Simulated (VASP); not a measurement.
Set up this calculation in VASP 6.6.1, as the native input.

```
Task                   : single point
Functional             : PBE
Potentials or basis    : VASP PAW PBE potentials, release 64 (Y_sv, Lu, F)
Cutoff                 : 520 eV
k mesh                 : 6 × 6 × 4
Occupations            : gaussian, width 0.1 eV
Spin                   : no spin polarisation
Dipole correction      : no
Further INCAR settings : ALGO = Normal; EDIFF = 1e-06; NBANDS = 42
```

The structure of YLu2F lies in POSCAR:

```
YLu2F
1.0
    4.8295369900      0.0000000000      0.0000000000
   -2.4147685000      4.1825017200      0.0000000000
    0.0000000000      0.0000000000      4.4749644400
Y Lu F
1 2 1
Direct
    0.0000000000      0.0000000000      0.5000000000
    0.3333333300      0.6666666700      0.5000000000
    0.6666666700      0.3333333300      0.5000000000
    0.0000000000      0.0000000000      0.0000000000
```

The cell was generated, and may not be a known phase.

These files were run (other wordings do the same):

INCAR

```
PREC = Accurate
ENCUT = 520
EDIFF = 1E-6
ISMEAR = 0
SIGMA = 0.1
LREAL = F
LASPH = T
NELM = 60
ALGO = Normal
ISIF = 2
LWAVE = F
LCHARG = T
GGA = PE
LELF = T
LVHAR = T
NBANDS = 42
```

KPOINTS

```
Automatic mesh
0
Gamma
  6 6 4
```

Potentials or basis: VASP PAW PBE potentials, release 64 (Y_sv, Lu, F).

Run with:

```console
$ cat potpaw_PBE.64/Y_sv/POTCAR potpaw_PBE.64/Lu/POTCAR potpaw_PBE.64/F/POTCAR > POTCAR
$ mpirun -np 1 vasp_std > vasp.out
```

Results of the run:

```yaml
Pressure: 22.3 GPa
Band_gap_on_the_k_mesh: zero (bands 34 and 35 overlap by 1.36 eV)
```

Caveat: the stress differs along the axes, from -3 to 35 GPa; spin-orbit coupling is left out, which moves the levels of the heavy elements.

Run time: 88 s on 1 thread of Intel(R) Xeon(R) Processor (Emerald Rapids), on a shared host, peak memory 0.26 GiB.
